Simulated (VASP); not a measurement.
# CsH (P6_3/mmc) in VASP: further runs, part 2 of 2

VASP 6.6.1. Earlier steps stand in the parts before.

**3. Single point, PBEsol**

This run uses another cell than the first one, of 30.58 Å³/atom.

Input file INCAR:

```
SYSTEM = CsH
ALGO     = Normal         ! electronic algorithm
EDIFF    = 1E-6           ! SCF threshold, eV
ENCUT    = 520            ! plane-wave cutoff, eV
GGA      = PS             ! functional
ISIF     = 2              ! what is computed and relaxed
ISMEAR   = -1             ! smearing method
LASPH    = .True.         ! aspherical terms in the spheres
LCHARG   = .False.        ! write CHGCAR
LREAL    = .False.        ! projectors in reciprocal space
LWAVE    = .False.        ! write WAVECAR
NBANDS   = 18             ! bands
NELM     = 60             ! most SCF steps
PREC     = Accurate       ! precision mode
SIGMA    = 0.02           ! smearing width, eV
```

Input file KPOINTS:

```
k-points
0
Gamma
  6 6 4
  0 0 0
```

Input file POSCAR:

```
CsH
1.0
    4.2863746607      0.0000000000      0.0000000000
   -2.1431873304      3.7121093463      0.0000000000
    0.0000000000      0.0000000000      7.6877222835
Cs H
2 2
Direct
    0.0000000000      0.0000000000      0.0000000000
    0.0000000000      0.0000000000      0.5000000000
    0.3333333333      0.6666666667      0.2500000000
    0.6666666667      0.3333333333      0.7500000000
```

Potentials or basis: VASP PAW PBE potentials, release 64 (Cs_sv, H).

Started as:

```
$ cat potpaw_PBE.64/Cs_sv/POTCAR potpaw_PBE.64/H/POTCAR > POTCAR
$ mpirun -np 1 vasp_std > vasp.out
```

It took 31 s on 1 thread of AMD EPYC 9R45 (Zen 5), shared host; peak memory 0.21 GiB.

The run converged. Its results:

```yaml
Free_energy: -9.0690 eV
Pressure: 0.0 GPa
Band_gap_on_the_k_mesh: 1.98 eV
```

Levels at points of the mesh, in eV from the valence-band top:
```csv
k point,band 6,band 7,band 8,band 9,band 10,band 11,band 12,band 13,band 14,band 15
"(0.00, 0.00, 0.00)",-7.85,-7.85,-7.73,-1.90,-0.14,2.41,3.40,4.84,4.84,5.83
"(0.50, 0.00, 0.00)",-8.22,-8.05,-7.62,-1.36,0.00,1.98,3.39,3.82,4.83,5.36
"(0.00, 0.00, 0.50)",-7.93,-7.93,-7.93,-1.09,-1.09,3.47,3.47,5.25,5.25,5.25
"(0.50, 0.00, 0.50)",-8.33,-8.13,-8.13,-0.73,-0.73,2.74,2.74,5.27,5.27,5.92
```

Caveat: the PAW data sets were made with another functional, which shifts forces and pressure a little; spin-orbit coupling is left out, which moves the levels of the heavy elements.

**4. Single point, PBE**

This run uses another cell than the first one, of 33.36 Å³/atom.

Input file INCAR:

```
SYSTEM = CsH
PREC     = Accurate       ! precision mode
ENCUT    = 520            ! plane-wave cutoff, eV
EDIFF    = 1E-6           ! SCF threshold, eV
ISMEAR   = -1             ! smearing method
SIGMA    = 0.02           ! smearing width, eV
LREAL    = .FALSE.        ! projectors in reciprocal space
LASPH    = .TRUE.         ! aspherical terms in the spheres
NELM     = 100            ! most SCF steps
ALGO     = Normal         ! electronic algorithm
ISIF     = 2              ! what is computed and relaxed
LWAVE    = .FALSE.        ! write WAVECAR
LCHARG   = .FALSE.        ! write CHGCAR
GGA      = PE             ! functional
NBANDS   = 18             ! bands
```

Input file KPOINTS:

```
Automatic mesh
0
G
  6 6 4
  0 0 0
```

Input file POSCAR:

```
CsH
1.0
    4.4181263056      0.0000000000      0.0000000000
   -2.2090631528      3.8262096178      0.0000000000
    0.0000000000      0.0000000000      7.8938728781
Cs H
2 2
Direct
    0.0000000000      0.0000000000      0.0000000000
    0.0000000000      0.0000000000      0.5000000000
    0.3333333333      0.6666666667      0.2500000000
    0.6666666667      0.3333333333      0.7500000000
```

Started as:

```
$ cat potpaw_PBE.64/Cs_sv/POTCAR potpaw_PBE.64/H/POTCAR > POTCAR
$ mpirun -np 1 vasp_std > vasp.out
```

Wall time 37 s (1 thread of AMD EPYC 9R45 (Zen 5), shared host); peak memory 0.24 GiB.

Results (log left out):

- Free energy: -8.9787 eV
- Pressure: 0.0 GPa
- Band gap on the k mesh: 2.32 eV

Levels at points of the mesh, in eV from the valence-band top:
```tsv
k point	band 8	band 9	band 10	band 11	band 12	band 13
(0.00, 0.00, 0.00)	-7.82	-1.63	-0.12	2.59	3.65	4.95
(0.50, 0.00, 0.00)	-7.73	-1.07	0.00	2.32	3.62	3.99
(0.00, 0.00, 0.50)	-8.00	-0.94	-0.94	3.57	3.57	5.33
(0.50, 0.00, 0.50)	-8.16	-0.57	-0.57	3.02	3.02	5.29
```

Caveat: spin-orbit coupling is left out, which moves the levels of the heavy elements. A k mesh can miss the band edges.

**5. Single point, r2SCAN**

This run uses another cell than the first one, of 32.43 Å³/atom.

Input file POSCAR:

```
CsH
1.0
    4.3682285155      0.0000000000      0.0000000000
   -2.1841142577      3.7829968639      0.0000000000
    0.0000000000      0.0000000000      7.8490600273
Cs H
2 2
Direct
    0.0000000000      0.0000000000      0.0000000000
    0.0000000000      0.0000000000      0.5000000000
    0.3333333333      0.6666666667      0.2500000000
    0.6666666667      0.3333333333      0.7500000000
```

Input file INCAR.step1:

```
SYSTEM = CsH
ALGO = Normal
EDIFF = 1E-4
ENCUT = 520
GGA = PE
ISMEAR = -1
LASPH = .True.
LCHARG = .False.
LREAL = .False.
LWAVE = .True.
NBANDS = 18
NELM = 80
PREC = Accurate
SIGMA = 0.02
```

Input file INCAR.step2:

```
SYSTEM = CsH
ALGO = Normal
EDIFF = 1E-6
ENCUT = 520
ISIF = 2
ISMEAR = -1
ISTART = 1
LASPH = .True.
LCHARG = .False.
LMIXTAU = .True.
LREAL = .False.
LWAVE = .False.
METAGGA = R2SCAN
NBANDS = 18
NELM = 80
PREC = Accurate
SIGMA = 0.02
```

Input file KPOINTS:

```
k-points
0
Gamma
  6 6 4
  0 0 0
```

Started as:

```
$ cat potpaw_PBE.64/Cs_sv/POTCAR potpaw_PBE.64/H/POTCAR > POTCAR
$ cp INCAR.step1 INCAR
$ mpirun -np 1 vasp_std > vasp.out
$ cp INCAR.step2 INCAR
$ mpirun -np 1 vasp_std > vasp.out
```

Run time: 1.9 min. Hardware: 1 thread of AMD EPYC 9R45 (Zen 5), shared host; peak memory 0.23 GiB.

Results (log left out):

```
Free energy            : -57.8773 eV
Pressure               : 0.0 GPa
Band gap on the k mesh : 2.59 eV
```

Levels at points of the mesh, in eV from the valence-band top:
| k point | band 7 | band 8 | band 9 | band 10 | band 11 | band 12 | band 13 | band 14 |
| --- | --- | --- | --- | --- | --- | --- | --- | --- |
| (0.00, 0.00, 0.00) | -8.18 | -8.05 | -1.64 | -0.14 | 3.05 | 4.03 | 5.43 | 5.43 |
| (0.50, 0.00, 0.00) | -8.34 | -7.96 | -1.14 | 0.00 | 2.59 | 4.00 | 4.49 | 5.46 |
| (0.00, 0.00, 0.50) | -8.24 | -8.24 | -0.93 | -0.93 | 3.99 | 3.99 | 5.83 | 5.83 |
| (0.50, 0.00, 0.50) | -8.41 | -8.41 | -0.61 | -0.61 | 3.31 | 3.31 | 5.80 | 5.80 |

Caveat: the PAW data sets were made with another functional, which shifts forces and pressure a little; spin-orbit coupling is left out, which moves the levels of the heavy elements. A k mesh can miss the band edges.

**6. Relaxation of cell and atoms, PBE**

This run uses another cell than the first one, of 21.87 Å³/atom.

Input file INCAR:

```
SYSTEM = CsH
  ALGO = Normal
  EDIFF = 1E-6
  EDIFFG = -0.005
  ENCUT = 600
  GGA = PE
  IBRION = 2
  ISIF = 3
  ISMEAR = -1
  LASPH = .TRUE.
  LCHARG = .FALSE.
  LREAL = .FALSE.
  LWAVE = .FALSE.
  NELM = 80
  NSW = 80
  PREC = Accurate
  SIGMA = 0.02
```

Input file KPOINTS:

```
k-points
0
G
  6 6 4
  0 0 0
```

Input file POSCAR:

```
CsH
1.0
    3.9574709700      0.0000000000      0.0000000000
   -1.9787354850      3.4272703948      0.0000000000
    0.0000000000      0.0000000000      6.4506776811
Cs H
2 2
Direct
    0.0000000000      0.0000000000      0.0000000000
    0.0000000000      0.0000000000      0.5000000000
    0.3333333333      0.6666666667      0.2500000000
    0.6666666667      0.3333333333      0.7500000000
```

Potentials or basis: VASP PAW PBE potentials, release 64 (Cs_sv, H).

Started as:

```
$ cat potpaw_PBE.64/Cs_sv/POTCAR potpaw_PBE.64/H/POTCAR > POTCAR
$ mpirun -np 1 vasp_std > vasp.out
```

Wall time 2.2 min (1 thread of AMD EPYC 9R45 (Zen 5), shared host); peak memory 0.21 GiB.

It converged, with:

- Free energy: -8.9650 eV
- Relaxed volume: 33.33 Å³/atom
- Relaxed cell: a = 4.418 Å, b = 4.418 Å, c = 7.887 Å, α = 90.00°, β = 90.00°, γ = 120.00°
- Space group after relaxing (to 0.1 Å): P6_3/mmc (No. 194)
- Energy gained by relaxing: 291.4 meV/atom
- Ionic steps: 13
- Pressure after relaxing: 0.0 GPa
- Band gap on the k mesh: 2.31 eV

The path:
| step | energy change (eV) | largest force (eV/Å) | pressure (GPa) | volume (Å³) |
| --- | --- | --- | --- | --- |
| 1 | 0.0000 | 0.0000 | 10.58 | 87.49 |
| 2 | -0.9201 | 0.0000 | 3.41 | 106.95 |
| 3 | -1.1153 | 0.0000 | 1.28 | 119.55 |
| 4 | -1.0883 | 0.0000 | -0.89 | 147.36 |
| 5 | -1.1573 | 0.0000 | 0.03 | 131.93 |
| 6 | -1.1578 | 0.0000 | 0.13 | 130.49 |
| 7 | -1.1575 | 0.0000 | 0.22 | 129.53 |
| 8 | -1.1611 | 0.0000 | 0.19 | 130.34 |
| 9 | -1.1652 | 0.0000 | 0.06 | 132.73 |
| 10 | -1.1652 | 0.0000 | 0.06 | 132.52 |
| 11 | -1.1652 | 0.0000 | 0.08 | 132.46 |
| 12 | -1.1654 | 0.0000 | 0.03 | 133.03 |
| 13 | -1.1654 | 0.0000 | 0.00 | 133.31 |

Final structure:
```
CELL_PARAMETERS angstrom
4.41790 0.00000 0.00000
-2.20895 3.82601 0.00000
0.00000 0.00000 7.88678
ATOMIC_POSITIONS crystal
Cs 0.00000 0.00000 0.00000
Cs 0.00000 0.00000 0.50000
H 0.33333 0.66667 0.25000
H 0.66667 0.33333 0.75000
```

Levels at points of the mesh, in eV from the valence-band top:
```
           k point  band 8  band 9  band 10  band 11  band 12  band 13
(0.00, 0.00, 0.00)   -7.81   -1.63    -0.12     2.60     3.65     4.95
(0.50, 0.00, 0.00)   -7.73   -1.08     0.00     2.31     3.62     3.99
(0.00, 0.00, 0.50)   -8.00   -0.94    -0.94     3.58     3.58     5.33
(0.50, 0.00, 0.50)   -8.16   -0.57    -0.57     3.01     3.01     5.30
```

Caveat: the volume moved by over 15 % at a fixed basis, so the end points are rough; spin-orbit coupling is left out, which moves the levels of the heavy elements.

**7. Overview**

| task | level | potentials or basis | cell | cutoff (eV) | gap on the mesh (eV) | pressure (GPa) |
| --- | --- | --- | --- | --- | --- | --- |
| single point | LDA | VASP PAW LDA potentials, release 64 (Cs_sv, H) | a = 4.168, b = 4.168, c = 7.515 Å, angles 90.0, 90.0, 120.0°, 4 atoms | 520 | 1.63 | 0.1 |
| single point | PBEsol | VASP PAW PBE potentials, release 64 (Cs_sv, H) | a = 4.286, b = 4.286, c = 7.688 Å, angles 90.0, 90.0, 120.0°, 4 atoms | 520 | 1.98 | 0.0 |
| single point | PBE | VASP PAW PBE potentials, release 64 (Cs_sv, H) | a = 4.418, b = 4.418, c = 7.894 Å, angles 90.0, 90.0, 120.0°, 4 atoms | 520 | 2.32 | 0.0 |
| single point | r2SCAN | VASP PAW PBE potentials, release 64 (Cs_sv, H) | a = 4.368, b = 4.368, c = 7.849 Å, angles 90.0, 90.0, 120.0°, 4 atoms | 520 | 2.59 | 0.0 |
| relaxation of cell and atoms | PBE | VASP PAW PBE potentials, release 64 (Cs_sv, H) | relaxed from a = 3.957, b = 3.957, c = 6.451 Å, angles 90.0, 90.0, 120.0°, 4 atoms | 600 | 2.31 | 0.0 |

Alike in all rows: no spin polarisation; k mesh 6 × 6 × 4; smearing fermi-dirac 0.02 eV.

Caveats: spin-orbit coupling is left out, which moves the levels of the heavy elements; the PAW data sets were made with another functional, which shifts forces and pressure a little (at least some runs); the volume moved by over 15 % at a fixed basis, so the end points are rough (at least some runs).

Absolute energies hang on the potentials; compare differences alone.
